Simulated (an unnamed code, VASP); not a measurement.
# One calculation of NaH, two programs

POSCAR

```
NaH
1.0
    0.0000000000      2.3975122873      2.3975122873
    2.3975122873      0.0000000000      2.3975122873
    2.3975122873      2.3975122873      0.0000000000
Na H
1 1
Direct
    0.0000000000      0.0000000000      0.0000000000
    0.5000000000      0.5000000000      0.5000000000
```

File INCAR.step1:

```
ALGO     = Normal         # electronic algorithm
EDIFF    = 1E-5           # SCF threshold, eV
ENCUT    = 520            # plane-wave cutoff, eV
GGA      = PE             # functional
ISIF     = 2              # what is computed and relaxed
ISMEAR   = 0              # smearing method
LASPH    = True           # aspherical terms in the spheres
LCHARG   = False          # write CHGCAR
LREAL    = False          # projectors in reciprocal space
LWAVE    = True           # write WAVECAR
NBANDS   = 11             # bands
NELM     = 80             # most SCF steps
PREC     = Accurate       # precision mode
SIGMA    = 0.01           # smearing width, eV
```

INCAR.step2

```
ALGO     = Normal         # electronic algorithm
EDIFF    = 1E-6           # SCF threshold, eV
ENCUT    = 520            # plane-wave cutoff, eV
GGA      = PE             # functional
HFSCREEN = 0.2079         # screening, 1/A
ISIF     = 2              # what is computed and relaxed
ISMEAR   = 0              # smearing method
ISTART   = 1            
LASPH    = True           # aspherical terms in the spheres
LCHARG   = False          # write CHGCAR
LHFCALC  = True           # exact exchange
LREAL    = False          # projectors in reciprocal space
LWAVE    = False          # write WAVECAR
NBANDS   = 11             # bands
NELM     = 80             # most SCF steps
PREC     = Accurate       # precision mode
PRECFOCK = Normal       
SIGMA    = 0.01           # smearing width, eV
```

Contents of KPOINTS:

```
k-points
0
Gamma
  6 6 6
```

Input for the unnamed code:

```yaml
crystal:
  lattice:
    - [0.0, 2.3975122873, 2.3975122873]
    - [2.3975122873, 0.0, 2.3975122873]
    - [2.3975122873, 2.3975122873, 0.0]
  atoms:
    - { symbol: Na, position: [0.0, 0.0, 0.0] }
    - { symbol: H, position: [0.5, 0.5, 0.5] }
kpoints:
  mp_grid: { grid: [6, 6, 6] }
  band_path:
    path:
      - [0.0, 0.0, 0.0]
      - [0.5, 0.0, 0.5]
      - [0.625, 0.25, 0.625]
      - [0.375, 0.375, 0.75]
      - [0.5, 0.5, 0.5]
      - [0.5, 0.25, 0.75]
      - [0.25, -0.5, -0.25]
      - [0.0, 0.0, 0.5]
    npoints: 1
hamiltonian:
  xc: hse06
scf:
  occupations: { method: fixed }
  n_extra_bands: 4
output:
  forces: true
  stress: true
  eigenvalues: true
```

Alike in both runs: task single point; functional HSE06; k mesh 6 × 6 × 6; no spin polarisation.

|  | VASP | unnamed code |
| --- | --- | --- |
| version | VASP 6.6.1 | unnamed code |
| potentials or method | VASP PAW PBE potentials, release 64 (Na_pv, H) | plane waves, PAW |
| plane-wave cutoff (eV) | 520 | 420 |
| occupations | gaussian, width 0.01 eV | fixed |
| valence electrons in the cell | 8 | 10 |

The unnamed code gave:

```
gap on the k mesh at the Fermi level (eV) : 4.90
pressure (GPa)                            : 0.2
```

Task: Which values does VASP return?

Result: gap on the k mesh at the Fermi level (eV): 4.89; pressure (GPa): 0.2.

VASP's potentials hold 8 valence electrons a cell and the unnamed code's 10, so a difference there can come from the potentials and not from the codes. The unnamed code's warnings: stress exchange threshold loose, stress scf threshold loose.

Cost of the runs:

- unnamed code: 7.5 s of wall time on 4 threads of an Arm Neoverse V1, started by `dft run input.yaml --threads 4 --pin off --max-ram 4608MiB --backend cpu --events-out ev --progress --plain --runs-dir out`.

Each run was timed once on a shared host, so it is rough. A time includes anything else that the run computed. The unnamed code was a development build.
